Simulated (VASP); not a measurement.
# S (Fm-3m) in VASP: settings compared

The runs below take S through single point, with LDA, PBEsol, r2SCAN.

Everything below comes from runs of VASP 6.6.1. Logs are shortened: lines on timing, memory, paths and dates and some standing lists are left out, and cuts for length are marked.

## 1. The cell of the first run

Symmetry: Fm-3m, No. 225, cubic system. The conventional cell has a = 3.988 Å, b = 3.988 Å, c = 3.988 Å, α = 90.00°, β = 90.00°, γ = 90.00°. S (site symmetry m-3m) has 12 S at 2.82 Å within 3.7 Å.

This isn't the form of S at room conditions, which is orthorhombic, of S8 rings.

## 2. Single point, LDA

INCAR reads:

```
SYSTEM = S
PREC = Accurate
ENCUT = 500
EDIFF = 1E-6
ISMEAR = -1
SIGMA = 0.03
LREAL = .FALSE.
LASPH = .TRUE.
NELM = 120
ALGO = Normal
ISIF = 2
LWAVE = .FALSE.
LCHARG = .FALSE.
NBANDS = 9
GGA_COMPAT = .FALSE.
```

KPOINTS reads:

```
regular mesh
0
G
  16 16 16
  0 0 0
```

POSCAR reads:

```
S
1.0
    0.0000000000      1.9939585068      1.9939585068
    1.9939585068      0.0000000000      1.9939585068
    1.9939585068      1.9939585068      0.0000000000
S
1
Direct
    0.0000000000      0.0000000000      0.0000000000
```

Potentials or basis: VASP PAW LDA potentials, release 64 (S).

Started as:

```
cat potpaw_LDA.64/S/POTCAR > POTCAR
mpirun -np 1 vasp_std > vasp.out
```

OUTCAR:

```text
SYSTEM = S
   PREC = Accurate
   ENCUT = 500
   EDIFF = 1E-6
   ISMEAR = -1
   LREAL = .FALSE.
   LASPH = .TRUE.
   NELM = 120
   ISIF = 2

 ion  position               nearest neighbor table
   1  0.000  0.000  0.000-

  LATTYP: Found a face centered cubic cell.
 ALAT       =     3.9879170136

  Lattice vectors:

 A1 = (   0.0000000000,   1.9939585068,   1.9939585068)
 A2 = (   1.9939585068,   0.0000000000,   1.9939585068)
 A3 = (   1.9939585068,   1.9939585068,   0.0000000000)

Analysis of symmetry for initial positions (statically):
=====================================================================
 Subroutine PRICEL returns:
 Original cell was already a primitive cell.

 Routine SETGRP: Setting up the symmetry group for a
 face centered cubic supercell.

 Subroutine GETGRP returns: Found 48 space group operations
 (whereof 48 operations were pure point group operations)
 out of a pool of 48 trial point group operations.

The static configuration has the point symmetry O_h .

Analysis of symmetry for dynamics (positions and initial velocities):
=====================================================================
 Subroutine PRICEL returns:
 Original cell was already a primitive cell.

 Routine SETGRP: Setting up the symmetry group for a
 face centered cubic supercell.

 Subroutine GETGRP returns: Found 48 space group operations
 (whereof 48 operations were pure point group operations)
 out of a pool of 48 trial point group operations.

The dynamic configuration has the point symmetry O_h .

 Subroutine INISYM returns: Found 48 space group operations
 (whereof 48 operations are pure point group operations),
 and found     1 'primitive' translations

----------------------------------------------------------------------------------------

                                     Primitive cell

  volume of cell :      15.8554

  direct lattice vectors                    reciprocal lattice vectors
     0.000000000  1.993958507  1.993958507    -0.250757475  0.250757475  0.250757475
     1.993958507  0.000000000  1.993958507     0.250757475 -0.250757475  0.250757475
     1.993958507  1.993958507  0.000000000     0.250757475  0.250757475 -0.250757475

  length of vectors
     2.819883163  2.819883163  2.819883163     0.434324687  0.434324687  0.434324687

  position of ions in fractional coordinates (direct lattice)
     0.000000000  0.000000000  0.000000000

  ion indices of the primitive-cell ions
   primitive index   ion index
[... 76 lines left out ...]
   NSW    =      0    number of steps for IOM
   IBRION =     -1    ionic relax: 0-MD 1-quasi-New 2-CG
   NFREE  =      0    steps in history (QN), initial steepest desc. (CG)
   ISIF   =      2    stress and relaxation
   ISYM   =      2    0-nonsym 1-usesym 2-fastsym
   POTIM  = 0.5000    time-step for ionic-motion
   TEBEG  =    0.0;   TEEND  =   0.0 temperature during run
   PSTRESS=    0.0 pullay stress
   NELECT =       6.0000    total number of electrons
   NUPDOWN=      -1.0000    fix difference up-down
   EMIN   =  10.00;   EMAX   =-10.00  energy-range for DOS
   EFERMI =   0.00;   METHOD = LEGACY
   ISMEAR =    -1;   SIGMA  =   0.03  broadening in eV -4-tet -1-fermi 0-gaus
   EFERMI_NEDOS =   21; number of points for ismear=-14 and -15
   IALGO  =     38    algorithm
   IMIX   =      4    mixing-type and parameters
     AMIX     =   0.40;   BMIX     =  1.00
     AMIX_MAG =   1.60;   BMIX_MAG =  1.00
  volume/ion in A,a.u.               =      15.86       107.00
  Fermi-wavevector in a.u.,A,eV,Ry     =   1.184129  2.237680 19.077575  1.402162
  Thomas-Fermi vector in A             =   2.320350
   LORBIT       =      0    0 simple, 1 ext, 2 COOP (PROOUT), +10 PAW based schemes
   GGA     = CA    functional components
   LHFCALC =     F    Hartree Fock is set to
   AEXX    =    0.0000 exact exchange contribution
   IVDW    =     0    specifies the selected vdW correction
   LEPSILON=     F    determine dielectric tensor
   LRPA    =     F    only Hartree local field effects (RPA)
 non-spin polarized calculation
  energy-cutoff  :      500.00
  volume of cell :       15.86
 maximum number of plane-waves:       415
 NGX is ok and might be reduce to    24
   NGX = 11   NGY = 11   NGZ = 11

 number of electron       5.9999999 magnetization

 Free energy of the ion-electron system (eV)
  ---------------------------------------------------
  ext. energy  EPLUGINS =         0.00000000
  ---------------------------------------------------
  free energy    TOTEN  =        -3.67268286 eV

  energy without entropy =       -3.67101175  energy(sigma->0) =       -3.67184730

 E-fermi :   7.3366     XC(G=0): -11.3477

 val. band max:        7.3253481755   @ k =  -0.4375   0.3125   0.0000
 cond. band min:       7.3448277901   @ k =  -0.3750   0.3125   0.0625
 fundamental gap:      0.0194796146
 Fermi energy:         7.3365575488

 k-point     1 :       0.0000    0.0000    0.0000
  band No.  band energies     occupation
      1      -9.3267      2.00000
      2      10.5028      0.00000
      3      10.5028      0.00000
      4      10.5028      0.00000
      5      19.4348      0.00000
      6      19.4348      0.00000
      7      19.4348      0.00000
      8      21.5090      0.00000
      9      24.8089      0.00000
[... 265 lines left out ...]
 k-point    24 :      -0.0625    0.0625    0.0000
  band No.  band energies     occupation
      1      -9.0805      2.00000
      2       9.3909      0.00000
      3       9.9685      0.00000
      4      10.4788      0.00000
      5      18.9737      0.00000
      6      19.6945      0.00000
      7      19.9798      0.00000
      8      22.2574      0.00000
      9      23.6855      0.00000

 [... further k-points ...]

------------------------ aborting loop because EDIFF is reached ----------------------------------------

  FORCE on cell =-STRESS in cart. coord.  units (eV):
  Direction    XX          YY          ZZ          XY          YZ          ZX
  --------------------------------------------------------------------------------------
  -------------------------------------------------------------------------------------
  Total       -0.6467603     -0.6467603     -0.6467603     -0.0000000     -0.0000000      0.0000000
  in kB      -65.3545127    -65.3545127    -65.3545127     -0.0000000     -0.0000000      0.0000000
  external PRESSURE =     -65.3545127 kB  Pullay stress =       0.0000000 kB

 VOLUME and BASIS-vectors are now :
 -----------------------------------------------------------------------------
  energy-cutoff  :      500.00
  volume of cell :       15.86
      direct lattice vectors                 reciprocal lattice vectors
     0.000000000  1.993958507  1.993958507    -0.250757475  0.250757475  0.250757475
     1.993958507  0.000000000  1.993958507     0.250757475 -0.250757475  0.250757475
     1.993958507  1.993958507  0.000000000     0.250757475  0.250757475 -0.250757475

 POSITION                                       TOTAL-FORCE (eV/Angst)
 -----------------------------------------------------------------------------------
      0.00000      0.00000      0.00000         0.000000      0.000000      0.000000
 -----------------------------------------------------------------------------------
    total drift:                                0.000000     -0.000000     -0.000000

  FREE ENERGIE OF THE ION-ELECTRON SYSTEM (eV)
  ---------------------------------------------------
  free  energy   TOTEN  =        -3.6726828565 eV

  energy  without entropy=       -3.6710117481  energy(sigma->0) =       -3.67184730
```

OSZICAR:

```text
N       E                     dE             d eps       ncg     rms          rms(c)
DAV:   1     0.627181967268E+01    0.62718E+01   -0.28755E+03  2706   0.543E+02
DAV:   2    -0.346753177056E+01   -0.97394E+01   -0.93000E+01  3686   0.742E+01
DAV:   3    -0.367888145110E+01   -0.21135E+00   -0.20660E+00  3117   0.932E+00
DAV:   4    -0.367948313125E+01   -0.60168E-03   -0.60158E-03  3635   0.579E-01
DAV:   5    -0.367948408584E+01   -0.95459E-06   -0.95582E-06  3126   0.195E-02    0.729E+00
DAV:   6    -0.367396990704E+01    0.55142E-02   -0.68771E-03  2830   0.416E-01    0.432E+00
DAV:   7    -0.367282483747E+01    0.11451E-02   -0.88364E-03  2771   0.481E-01    0.167E-01
DAV:   8    -0.367268245035E+01    0.14239E-03   -0.52614E-04  2783   0.120E-01    0.161E-02
DAV:   9    -0.367268285646E+01   -0.40611E-06   -0.35937E-06  3133   0.151E-02
   1 F= -.36726829E+01 E0= -.36718473E+01  d E =-.167111E-02
```

stdout:

```text
POSCAR found type information on POSCAR S
 POSCAR found :  1 types and       1 ions
 scaLAPACK will be used
 LDA part: xc-table for (Slater(with rela. corr.)+CA(PZ))
 , standard interpolation
 POSCAR, INCAR and KPOINTS ok, starting setup
 FFT: planning ... GRIDC
 FFT: planning ... GRID_SOFT
 FFT: planning ... GRID
 WAVECAR not read
 entering main loop
```

It took 21 s on 1 thread of Intel Xeon 8259CL, shared host; peak memory 0.13 GiB.

What came out:

```yaml
Free_energy: -3.6727 eV
Pressure: -6.5 GPa
Band_gap_on_the_k_mesh: zero (bands 3 and 4 overlap by 5.73 eV)
```

Caveat: the cell stands under tension.

(Part 1 of 2 ends here.)

The gap in the log of VASP goes by the Fermi energy; the results here count the filled bands.